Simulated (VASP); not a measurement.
# InW4S8 in VASP: single point with PBE

Aim: the single point of InW4S8 with PBE.

Program: VASP 6.6.1. These are calculated values, not measurements. Logs are shortened: lines on timing, memory, paths and dates and some standing lists are left out, and cuts for length are marked.

**1. The cell of the first run**

The cell holds a slab with vacuum, 13 atoms: a = 6.360 Å, b = 6.360 Å, c = 14.150 Å, α = 90.00°, β = 90.00°, γ = 120.00°.

**2. Single point, PBE, collinear spin, zero start**

Input file INCAR:

```
SYSTEM = InW4S8
ALGO = Normal
EDIFF = 1E-6
ENCUT = 400
GGA = PE
GGA_COMPAT = .FALSE.
ISIF = 2
ISMEAR = -1
ISPIN = 2
LASPH = .TRUE.
LCHARG = .FALSE.
LMAXMIX = 4
LORBIT = 11
LREAL = .FALSE.
LWAVE = .FALSE.
MAGMOM = 0 0 0 0 0 0 0 0 0 0 0 0 0
NBANDS = 74
NELM = 200
NELMDL = -8
PREC = Accurate
SIGMA = 0.02
```

Input file KPOINTS:

```
k-points
0
G
  3 3 1
  0 0 0
```

Input file POSCAR:

```
InW4S8
1.0
    6.3600000000      0.0000000000      0.0000000000
   -3.1800000000      5.5079220000      0.0000000000
    0.0000000000      0.0000000000     14.1500000000
W S In
4 8 1
Direct
    0.0014813167      0.0042101177      0.1792475618
    0.0068348856      0.5141521612      0.1798030389
    0.5046262279      0.0051011979      0.1798078445
    0.5081859437      0.5155410698      0.1796400707
    0.3405618552      0.1779529558      0.2901628975
    0.3393381696      0.1770266536      0.0692224735
    0.3379442207      0.6755654855      0.2929426855
    0.3383166463      0.6764694562      0.0673558304
    0.8399393610      0.1775174013      0.2918885512
    0.8389195826      0.1772303602      0.0685661484
    0.8389670076      0.6775604302      0.2935363251
    0.8379816758      0.6759180686      0.0667595760
    0.0725203272      0.0826761890      0.4594414841
```

Potentials or basis: VASP PAW PBE potentials, release 64 (W_sv, S, In_d).

The run is started by

```console
$ cat potpaw_PBE.64/W_sv/POTCAR potpaw_PBE.64/S/POTCAR potpaw_PBE.64/In_d/POTCAR > POTCAR
$ mpirun -np 1 vasp_std > vasp.out
```

OUTCAR:

```text
SYSTEM = InW4S8
   EDIFF = 1E-6
   ENCUT = 400
   GGA = PE
   ISIF = 2
   ISMEAR = -1
   ISPIN = 2
   LASPH = .TRUE.
   LORBIT = 11
   LREAL = .FALSE.
   NELM = 200
   NELMDL = -8
   PREC = Accurate

 ion  position               nearest neighbor table
   1  0.001  0.004  0.179-  12 2.41  11 2.42  10 2.42   6 2.43   9 2.44   5 2.44   4 3.12   2 3.13
                             3 3.16   3 3.20   2 3.23   4 3.24
   2  0.007  0.514  0.180-   8 2.42  12 2.42   7 2.43  11 2.43  10 2.43   9 2.44   1 3.13   3 3.14
                             4 3.18   4 3.18   3 3.22   1 3.23
   3  0.505  0.005  0.180-   8 2.41   7 2.42  10 2.42   5 2.43   6 2.43   9 2.43   4 3.12   2 3.14
                             1 3.16   1 3.20   2 3.22   4 3.24
   4  0.508  0.516  0.180-   8 2.42  12 2.42   7 2.42   5 2.43  11 2.43   6 2.43   1 3.12   3 3.12
                             2 3.18   2 3.18   3 3.24   1 3.24
   5  0.341  0.178  0.290-   3 2.43   4 2.43   1 2.44  13 2.82
   6  0.339  0.177  0.069-   1 2.43   3 2.43   4 2.43
   7  0.338  0.676  0.293-   3 2.42   4 2.42   2 2.43
   8  0.338  0.676  0.067-   3 2.41   4 2.42   2 2.42
   9  0.840  0.178  0.292-   3 2.43   1 2.44   2 2.44  13 3.01
  10  0.839  0.177  0.069-   3 2.42   1 2.42   2 2.43
  11  0.839  0.678  0.294-   1 2.42   4 2.43   2 2.43  13 3.24
  12  0.838  0.676  0.067-   1 2.41   4 2.42   2 2.42
  13  0.073  0.083  0.459-   5 2.82   9 3.01  11 3.24

  LATTYP: Found a hexagonal cell.
 ALAT       =     6.3600000000
 C/A-ratio  =     2.2248427673

  Lattice vectors:

 A1 = (   6.3600000000,   0.0000000000,   0.0000000000)
 A2 = (  -3.1800000000,   5.5079220000,   0.0000000000)
 A3 = (   0.0000000000,   0.0000000000,  14.1500000000)

Analysis of symmetry for initial positions (statically):
=====================================================================
 Subroutine PRICEL returns:
 Original cell was already a primitive cell.

 Routine SETGRP: Setting up the symmetry group for a
 hexagonal supercell.

 Subroutine GETGRP returns: Found  1 space group operations
 (whereof  1 operations were pure point group operations)
 out of a pool of 24 trial point group operations.

The static configuration has the point symmetry C_1 .

Analysis of symmetry for dynamics (positions and initial velocities):
=====================================================================
 Subroutine PRICEL returns:
 Original cell was already a primitive cell.

 Routine SETGRP: Setting up the symmetry group for a
 hexagonal supercell.

 Subroutine GETGRP returns: Found  1 space group operations
 (whereof  1 operations were pure point group operations)
 out of a pool of 24 trial point group operations.

The dynamic configuration has the point symmetry C_1 .

Analysis of structural, dynamic, and magnetic symmetry:
=====================================================================
 Subroutine PRICEL returns:
 Original cell was already a primitive cell.

 Routine SETGRP: Setting up the symmetry group for a
 hexagonal supercell.

 Subroutine GETGRP returns: Found  1 space group operations
 (whereof  1 operations were pure point group operations)
 out of a pool of 24 trial point group operations.

The overall configuration has the point symmetry C_1 .

 Subroutine INISYM returns: Found  1 space group operations
 (whereof  1 operations are pure point group operations),
 and found     1 'primitive' translations

----------------------------------------------------------------------------------------

                                     Primitive cell

  volume of cell :     495.6799

  direct lattice vectors                    reciprocal lattice vectors
     6.360000000  0.000000000  0.000000000     0.157232704  0.090778337  0.000000000
    -3.180000000  5.507922000  0.000000000     0.000000000  0.181556674  0.000000000
     0.000000000  0.000000000 14.150000000     0.000000000  0.000000000  0.070671378

  length of vectors
[... 81 lines left out ...]
   LASPH  =      T    aspherical Exc in radial PAW
   ENCUT  =  400.0 eV  29.40 Ry    5.42 a.u.  10.37 10.37 23.08*2*pi/ulx,y,z
   NELM   =    200;   NELMIN=  2; NELMDL= -8     # of ELM steps
   EDIFF  = 0.1E-05   stopping-criterion for ELM
   LREAL  =      F    real-space projection
   EDIFFG = 0.1E-04   stopping-criterion for IOM
   NSW    =      0    number of steps for IOM
   IBRION =     -1    ionic relax: 0-MD 1-quasi-New 2-CG
   NFREE  =      0    steps in history (QN), initial steepest desc. (CG)
   ISIF   =      2    stress and relaxation
   ISYM   =      2    0-nonsym 1-usesym 2-fastsym
   POTIM  = 0.5000    time-step for ionic-motion
   TEBEG  =    0.0;   TEEND  =   0.0 temperature during run
   PSTRESS=    0.0 pullay stress
   NELECT =     117.0000    total number of electrons
   NUPDOWN=      -1.0000    fix difference up-down
   EMIN   =  10.00;   EMAX   =-10.00  energy-range for DOS
   EFERMI =   0.00;   METHOD = LEGACY
   ISMEAR =    -1;   SIGMA  =   0.02  broadening in eV -4-tet -1-fermi 0-gaus
   EFERMI_NEDOS =   21; number of points for ismear=-14 and -15
   IALGO  =     38    algorithm
   IMIX   =      4    mixing-type and parameters
     AMIX     =   0.40;   BMIX     =  1.00
     AMIX_MAG =   1.60;   BMIX_MAG =  1.00
  volume/ion in A,a.u.               =      38.13       257.31
  Fermi-wavevector in a.u.,A,eV,Ry     =   1.011742  1.911915 13.927214  1.023621
  Thomas-Fermi vector in A             =   2.144810
   LORBIT       =     11    0 simple, 1 ext, 2 COOP (PROOUT), +10 PAW based schemes
   GGA     = PE    functional components
   LHFCALC =     F    Hartree Fock is set to
   AEXX    =    0.0000 exact exchange contribution
   IVDW    =     0    specifies the selected vdW correction
   LEPSILON=     F    determine dielectric tensor
   LRPA    =     F    only Hartree local field effects (RPA)
 spin polarized calculation
  energy-cutoff  :      400.00
  volume of cell :      495.68
 maximum number of plane-waves:      9029
 NGX is ok and might be reduce to    42
   NGX = 21   NGY = 21   NGZ = 47

 number of electron     116.9999992 magnetization       0.0000007

 number of electron     116.9999992 magnetization      -0.0000009

 Free energy of the ion-electron system (eV)
  ---------------------------------------------------
  ext. energy  EPLUGINS =         0.00000000
  ---------------------------------------------------
  free energy    TOTEN  =       -95.82838591 eV

  energy without entropy =      -95.82120425  energy(sigma->0) =      -95.82479508

 E-fermi :   2.5494     XC(G=0):  -6.2079

 val. band max:        2.4613570291   @ k =   0.3333   0.3333   0.0000
 cond. band min:       2.5779407687   @ k =   0.3333   0.3333   0.0000
 fundamental gap:      0.1165837396
 Fermi energy:         2.5494046272

 spin component 1

 k-point     1 :       0.0000    0.0000    0.0000
  band No.  band energies     occupation
      1     -73.1627      1.00000
      2     -73.1449      1.00000
      3     -73.1378      1.00000
      4     -73.1158      1.00000
      5     -37.5715      1.00000
      6     -37.5586      1.00000
[... 354 lines left out ...]
     69       3.8311      0.00000
     70       4.0770      0.00000
 Fermi energy:         2.5494046272

 spin component 2

 k-point     1 :       0.0000    0.0000    0.0000
  band No.  band energies     occupation
      1     -73.1627      1.00000
      2     -73.1449      1.00000
      3     -73.1378      1.00000
      4     -73.1158      1.00000
      5     -37.5715      1.00000
      6     -37.5586      1.00000
[... 354 lines left out ...]
     69       3.8311      0.00000
     70       4.0770      0.00000
 [bands above 70 left out]

------------------------ aborting loop because EDIFF is reached ----------------------------------------

  FORCE on cell =-STRESS in cart. coord.  units (eV):
  Direction    XX          YY          ZZ          XY          YZ          ZX
  --------------------------------------------------------------------------------------
  -------------------------------------------------------------------------------------
  Total        0.5966033      0.7155092     -0.2713792      0.0196386     -0.3496064     -0.3943173
  in kB        1.9283902      2.3127275     -0.8771740      0.0634775     -1.1300265     -1.2745447
  external PRESSURE =       1.1213146 kB  Pullay stress =       0.0000000 kB

 VOLUME and BASIS-vectors are now :
 -----------------------------------------------------------------------------
  energy-cutoff  :      400.00
  volume of cell :      495.68
      direct lattice vectors                 reciprocal lattice vectors
     6.360000000  0.000000000  0.000000000     0.157232704  0.090778337  0.000000000
    -3.180000000  5.507922000  0.000000000     0.000000000  0.181556674  0.000000000
     0.000000000  0.000000000 14.150000000     0.000000000  0.000000000  0.070671378

 POSITION                                       TOTAL-FORCE (eV/Angst)
 -----------------------------------------------------------------------------------
     -0.00397      0.02319      2.53635         0.002282      0.002635      0.000474
     -1.59153      2.83191      2.54421         0.001953      0.004124     -0.002367
      3.19320      0.02810      2.54428         0.008447      0.005717     -0.006402
      1.59264      2.83956      2.54191         0.012793      0.005629     -0.000230
      1.60008      0.98015      4.10580         0.012122      0.011176      0.019371
      1.59525      0.97505      0.97950         0.009110      0.008498     -0.007846
      0.00103      3.72096      4.14514         0.009308      0.010875      0.006560
      0.00052      3.72594      0.95309         0.009351      0.011913      0.004366
      4.77751      0.97775      4.13022         0.004195      0.009886      0.006538
      4.77194      0.97617      0.97021         0.010010      0.006894      0.000346
      3.18119      3.73195      4.15354         0.009341      0.003732      0.009150
      3.18014      3.72290      0.94465         0.009609      0.007187     -0.000979
      0.19832      0.45537      6.50110        -0.098522     -0.088266     -0.028981
 -----------------------------------------------------------------------------------
    total drift:                               -0.000004      0.000634      0.001796

  FREE ENERGIE OF THE ION-ELECTRON SYSTEM (eV)
  ---------------------------------------------------
  free  energy   TOTEN  =       -95.8283859101 eV

  energy  without entropy=      -95.8212042490  energy(sigma->0) =      -95.82479508

 total charge

# of ion       s       p       d       tot
------------------------------------------
    1        2.313   6.314   3.369  11.996
    2        2.312   6.310   3.359  11.981
    3        2.312   6.312   3.372  11.996
    4        2.313   6.312   3.364  11.989
    5        1.344   2.389   0.000   3.733
    6        1.357   2.356   0.000   3.713
    7        1.356   2.362   0.000   3.719
    8        1.358   2.354   0.000   3.712
    9        1.349   2.373   0.000   3.722
   10        1.357   2.356   0.000   3.713
   11        1.354   2.364   0.000   3.718
   12        1.358   2.354   0.000   3.712
   13        1.157   0.217   9.846  11.220
--------------------------------------------------
tot         21.241  44.373  23.310  88.923

 magnetization (x)

# of ion       s       p       d       tot
------------------------------------------
    1       -0.000  -0.000   0.000   0.000
    2       -0.000   0.000   0.000   0.000
    3       -0.000   0.000  -0.000  -0.000
    4        0.000   0.000  -0.000  -0.000
    5       -0.000   0.000   0.000   0.000
    6       -0.000  -0.000   0.000  -0.000
    7       -0.000   0.000   0.000   0.000
    8       -0.000   0.000   0.000   0.000
    9        0.000  -0.000   0.000  -0.000
   10       -0.000   0.000   0.000   0.000
   11        0.000   0.000   0.000   0.000
   12       -0.000   0.000   0.000  -0.000
   13        0.000  -0.000   0.000  -0.000
--------------------------------------------------
tot         -0.000   0.000   0.000   0.000
```

It took 14 min on 1 thread of Oxide Virtual Turin-like, shared host; peak memory 0.59 GiB.

Results:

* Free energy: -95.8284 eV
* Largest force: 0.135 eV/Å
* Net moment: 0.00 μB per cell
* Valence electrons inside the program's atomic spheres: W 12.00, 11.98, 11.99 (each value once); S 3.73, 3.71, 3.72 (each value once); In 11.22

Forces on the atoms (eV/Å):
```
W    0.002  0.003  0.000
W    0.002  0.004 -0.002
W    0.008  0.006 -0.006
W    0.013  0.006  0.000
S    0.012  0.011  0.019
S    0.009  0.008 -0.008
S    0.009  0.011  0.007
S    0.009  0.012  0.004
S    0.004  0.010  0.007
S    0.010  0.007  0.000
S    0.009  0.004  0.009
S    0.010  0.007 -0.001
In  -0.099 -0.088 -0.029
```

Levels at points of the mesh, in eV from the Fermi level:
Spin up:
```tsv
k point	band 56	band 57	band 58	band 59	band 60	band 61
(0.00, 0.00, 0.00)	-2.73	-2.68	-1.83	0.68	0.90	1.00
```
Spin down:
| k point | band 55 | band 56 | band 57 | band 58 | band 59 | band 60 | band 61 | band 62 |
| --- | --- | --- | --- | --- | --- | --- | --- | --- |
| (0.00, 0.00, 0.00) | -2.74 | -2.73 | -2.68 | -1.83 | 0.68 | 0.90 | 1.00 | 1.06 |

Caveat: the k points lie up to 0.38 Å⁻¹ apart; there is no dipole correction, which matters where the two faces differ; no moment was typed at the start, so none could form; spin-orbit coupling is left out, which moves the levels of the heavy elements.
